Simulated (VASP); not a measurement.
Write the native input for VASP 6.6.1 that does the following.

- Task: single point
- Functional: PBE
- Dispersion: D3(BJ)
- Potentials or basis: VASP PAW PBE potentials, release 64 (In_d, Sb, H)
- Cutoff: 400 eV
- k mesh: 6 × 6 × 1
- Occupations: gaussian, width 0.05 eV
- Spin: no spin polarisation
- Dipole correction: yes
- Further INCAR settings: ALGO = Normal; EDIFF = 1e-06; NBANDS = 18; NELMDL = -8

The structure of InSbH2 lies in POSCAR:

```
InSbH2
1.0
    4.6453219063      0.0000000000      0.0000000000
   -2.3226609532      4.0229667796      0.0000000000
    0.0000000000      0.0000000000     18.7745581424
In Sb H
1 1 2
Direct
    0.3333333333      0.6666666667      0.2543100139
    0.6666666667      0.3333333333      0.2130542817
    0.0807861506      0.5403932509      0.3635003333
   -0.0807861506      0.4596067491      0.3635003333
```

One way to write it, as run:

INCAR

```
ALGO = Normal
DIPOL = 0.5 0.5 0.299
EDIFF = 1E-6
ENCUT = 400
GGA = PE
GGA_COMPAT = F
IDIPOL = 3
ISIF = 2
ISMEAR = 0
IVDW = 12
LASPH = T
LCHARG = T
LDIPOL = T
LELF = T
LREAL = F
LVACPOTAV = T
LVHAR = T
LWAVE = F
NBANDS = 18
NELM = 120
NELMDL = -8
PREC = Accurate
SIGMA = 0.05
```

KPOINTS

```
k-points
0
Gamma
  6 6 1
```

Potentials or basis: VASP PAW PBE potentials, release 64 (In_d, Sb, H).

Launch:

```sh
$ cat potpaw_PBE.64/In_d/POTCAR potpaw_PBE.64/Sb/POTCAR potpaw_PBE.64/H/POTCAR > POTCAR
$ mpirun -np 1 vasp_std > vasp.out
```

Results of the run:

* Largest force: 4.923 eV/Å
* Band gap on the k mesh: 0.62 eV
* Dispersion energy per atom: -0.091 eV

Caveat: spin-orbit coupling is left out, which moves the levels of the heavy elements.

Run time: 2.3 min on 1 thread of Intel Xeon 8481C (shared host), peak memory 0.36 GiB.
